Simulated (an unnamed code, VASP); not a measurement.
## One calculation of Ga36H3N37, two programs

```
Ga N H
1.0
     9.56700    0.00000    0.00000
     0.00000   10.37000    0.00000
     0.00000    0.00000   21.94410
Ga N H
36 37 3
Direct
  0.16667 0.00000 0.11393
  0.00000 0.25000 0.15588
  0.00030 0.00585 0.24169
  0.16671 0.25635 0.28118
  0.16914 0.00287 0.37151
  0.00031 0.27136 0.39707
  0.16667 0.50000 0.11393
  0.00000 0.75000 0.15588
  0.99993 0.50678 0.24148
  0.16827 0.75708 0.28235
  0.16562 0.50562 0.36962
  0.00043 0.77134 0.39575
  0.50000 0.00000 0.11393
  0.33333 0.25000 0.15588
  0.33333 0.00590 0.24160
  0.49996 0.25637 0.28119
  0.49753 0.00287 0.37151
  0.33331 0.27123 0.39745
  0.50000 0.50000 0.11393
  0.33333 0.75000 0.15588
  0.33333 0.50676 0.24120
  0.49840 0.75708 0.28235
  0.50104 0.50562 0.36963
  0.33334 0.76579 0.40745
  0.83333 0.00000 0.11393
  0.66667 0.25000 0.15588
  0.66637 0.00586 0.24169
  0.83334 0.25704 0.28114
  0.83333 0.00434 0.37114
  0.66637 0.27139 0.39704
  0.83333 0.50000 0.11393
  0.66667 0.75000 0.15588
  0.66674 0.50678 0.24147
  0.83333 0.75682 0.28066
  0.83335 0.50445 0.37128
  0.66624 0.77136 0.39573
  0.16667 0.18850 0.11393
  0.00000 0.43850 0.15588
  0.99997 0.19318 0.24267
  0.16699 0.44415 0.28207
  0.16716 0.19207 0.36874
  0.00069 0.44576 0.40887
  0.16667 0.68850 0.11393
  0.00000 0.93850 0.15588
  0.00090 0.69365 0.24265
  0.16693 0.94481 0.28232
  0.16785 0.69294 0.36836
  0.00029 0.94532 0.40832
  0.50000 0.18850 0.11393
  0.33333 0.43850 0.15588
  0.33334 0.19322 0.24258
  0.49968 0.44416 0.28208
  0.49949 0.19209 0.36877
  0.33333 0.44661 0.40944
  0.50000 0.68850 0.11393
  0.33333 0.93850 0.15588
  0.33333 0.69332 0.24240
  0.49973 0.94481 0.28232
  0.49883 0.69295 0.36835
  0.33333 0.94482 0.40999
  0.83333 0.18850 0.11393
  0.66667 0.43850 0.15588
  0.66669 0.19319 0.24267
  0.83334 0.44462 0.28234
  0.83334 0.19232 0.36868
  0.66598 0.44577 0.40887
  0.83333 0.68850 0.11393
  0.66667 0.93850 0.15588
  0.66577 0.69365 0.24264
  0.83333 0.94454 0.28219
  0.83333 0.69181 0.36802
  0.66637 0.94533 0.40832
  0.33331 0.66148 0.48784
  0.33335 0.56541 0.47079
  0.24699 0.67568 0.51438
  0.41957 0.67572 0.51442
```

Alike in both runs: task single point; functional PBE; dispersion D3(BJ); k mesh 1 × 1 × 1; occupations gaussian, width 0.03 eV; no spin polarisation.

|  | VASP | unnamed code |
| --- | --- | --- |
| version | VASP 6.6.1 | unnamed code |
| potentials or method | VASP PAW PBE potentials, release 64 (Ga_d, N, H) | scalar-relativistic, plane waves, PAW |
| plane-wave cutoff (eV) | 520 | 550 |
| valence electrons in the cell | 656 | 656 |

```csv
,VASP,unnamed code,unnamed code less VASP
rms of the force components (eV/Å),0.504,0.505,+0.0012
```

Cost of the runs:

|  | VASP | unnamed code |
| --- | --- | --- |
| wall time | not given | 20 s |
| run on | 1 core | 8 threads |
| processor | Intel Xeon 8259CL | Arm Neoverse V2 |
| launch command | `mpirun -np 1 vasp_gam > vasp.out` | `dft run input.yaml --threads 8 --pin off --max-ram 15360MiB --backend cpu --events-out ev --progress --plain --runs-dir out` |

Each time is that of a single run on a shared host, so it is rough. A time includes anything else that the run computed. The unnamed code was a development build. These times show the scale of the cost.
